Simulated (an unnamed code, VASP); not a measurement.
CsCdCl3 in VASP and in the unnamed code

```
CELL_PARAMETERS angstrom
5.31666 0.00000 0.00000
0.00000 5.31666 0.00000
0.00000 0.00000 4.99320
ATOMIC_POSITIONS crystal
Cs 0.00000 0.00000 0.00000
Cd 0.50000 0.50000 0.50000
Cl 0.00000 0.50000 0.50000
Cl 0.50000 0.00000 0.50000
Cl 0.50000 0.50000 0.00000
```

Alike in both runs: task single point; functional LDA; k mesh 6 × 6 × 6; occupations gaussian, width 0.02 eV; no spin polarisation.

```csv
,VASP,unnamed code
version,VASP 6.6.1,unnamed code
potentials or method,"VASP PAW LDA potentials, release 64 (Cs_sv, Cd, Cl)","scalar-relativistic, plane waves, PAW"
plane-wave cutoff (eV),520,420
valence electrons in the cell,42,50
```

|  | VASP | unnamed code | unnamed code less VASP |
| --- | --- | --- | --- |
| gap on the k mesh at the Fermi level (eV) | 1.44 | 1.41 | -0.027 |
| least direct gap on the mesh (eV) | 2.11 | 2.09 | -0.022 |
| pressure (GPa) | -1.6 | -1.8 | -0.22 |
| traceless stress, the component that is largest in VASP (GPa) | 1.90 | 1.80 | -0.098 |

LDA's correlation is that of Perdew and Zunger in VASP and of Perdew and Wang (1992) in the unnamed code. VASP's potentials hold 42 valence electrons a cell and the unnamed code's 50, so a difference there can come from the potentials and not from the codes.

Spin-orbit coupling is off throughout.

Cost of the runs:

- unnamed code: 23 s of wall time on 1 thread of an Arm Neoverse V1, started by `dft run input.yaml --threads 1 --pin off --max-ram 2560MiB --backend cpu --events-out ev --progress --plain --runs-dir out`.

Each run was timed once on a shared host, so it is rough. A run may also have computed things that aren't shown. The unnamed code was a development build.
